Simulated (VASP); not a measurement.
Here is a VASP 6.6.1 calculation.

INCAR

```
PREC = Accurate
ENCUT = 520
EDIFF = 1E-6
ISMEAR = -1
SIGMA = 0.01
LREAL = Auto
LASPH = True
NELM = 120
ALGO = Normal
ISIF = 2
LWAVE = False
LCHARG = False
GGA = PE
NBANDS = 162
NELECT = 278.0
GGA_COMPAT = False
```

KPOINTS

```
Automatic mesh
0
Gamma
  2 2 2
  0.5 0.5 0.5
```

The input POSCAR:

```
Ga15CN16
1.0
    6.4372426918      0.0000000000      0.0000000000
   -3.2186213459      5.5748157015      0.0000000000
    0.0000000000      0.0000000000     10.4870679887
Ga N C
15 16 1
Direct
    0.3468422297      0.1722242971      0.2530026182
    0.1717075070      0.3486980997      0.5037638599
    0.3356651125      0.1666059209      0.7423211023
    0.1653804213      0.3316058398      0.9994653103
    0.3350480794      0.6664384474      0.2476118266
    0.1701864739      0.8309197893      0.5026371364
    0.3343239121      0.6665736067      0.7548171603
    0.1652476789      0.8364069480      0.9993405844
    0.8308023015      0.1703872896      0.2537261069
    0.8338886469      0.1666021558      0.7425975123
    0.6670862308      0.3347097104      0.9966619050
    0.8296687406      0.6552107311      0.2530346120
    0.6534480990      0.8285509429      0.5035148071
    0.8342460840      0.6649733035      0.7421758797
    0.6698373833      0.8361359231      0.9994091318
    0.3961800003      0.2048101692      0.4497471330
    0.1667744168      0.3287599465      0.1939850572
    0.3363346416      0.1689883578      0.9327610625
    0.1686349220      0.3359054343      0.6887478739
    0.3321556363      0.6695316401      0.4364969039
    0.1661919759      0.8359438512      0.1934142819
    0.3337070566      0.6678412815      0.9427041729
    0.1694314880      0.8319554879      0.6879358765
    0.8071472117      0.1936030865      0.4500963319
    0.6694976190      0.3326329916      0.1842996075
    0.8328698667      0.1688466595      0.9333997292
    0.6660775653      0.3339347220      0.6531654424
    0.7993895037      0.6082660640      0.4493733572
    0.6727498080      0.8349736396      0.1937399007
    0.8327313975      0.6654578935      0.9326624453
    0.6648092968      0.8317707468      0.6887184400
    0.6642218374      0.3344860297      0.5042759005
```

Potentials or basis: VASP PAW PBE potentials, release 64 (Ga_d, N, C).

Command:

```console
$ cat potpaw_PBE.64/Ga_d/POTCAR potpaw_PBE.64/N/POTCAR potpaw_PBE.64/C/POTCAR > POTCAR
$ mpirun -np 1 vasp_std > vasp.out
```

**Question.** Predict the largest force.

**Answer.** 0.393 eV/Å.

Forces on the atoms (eV/Å):
```
Ga  -0.036  0.053  0.073
Ga   0.044 -0.039  0.074
Ga  -0.077  0.076  0.059
Ga   0.061 -0.030  0.057
Ga  -0.042  0.031  0.047
Ga   0.139 -0.069  0.058
Ga   0.013 -0.002  0.050
Ga   0.041 -0.023  0.038
Ga  -0.064  0.052  0.024
Ga  -0.060  0.034  0.072
Ga   0.056 -0.030  0.080
Ga  -0.057  0.029  0.064
Ga   0.028  0.001  0.081
Ga  -0.086  0.043  0.062
Ga   0.064 -0.029  0.056
N    0.137 -0.355  0.096
N   -0.003 -0.004 -0.068
N   -0.015  0.000 -0.041
N    0.006 -0.001 -0.052
N   -0.061  0.040 -0.138
N   -0.006 -0.007  0.029
N   -0.020  0.002 -0.021
N   -0.080  0.016 -0.042
N   -0.208  0.120 -0.017
N    0.003 -0.008 -0.142
N   -0.019 -0.003 -0.125
N    0.094 -0.035 -0.280
N    0.301  0.003  0.117
N    0.005 -0.018 -0.061
N   -0.007  0.000 -0.034
N    0.009  0.006 -0.060
C   -0.159  0.148 -0.055
```

Caveat: the k points lie up to 0.56 Å⁻¹ apart; the cell carries a net charge on a neutralising background, which shifts energy and pressure.

Timing: the PBE single point behind this (32 atoms in its input) needed 59 min of wall time on one MPI rank of Intel Xeon 8259CL. The host was shared with other jobs, which can slow a run.
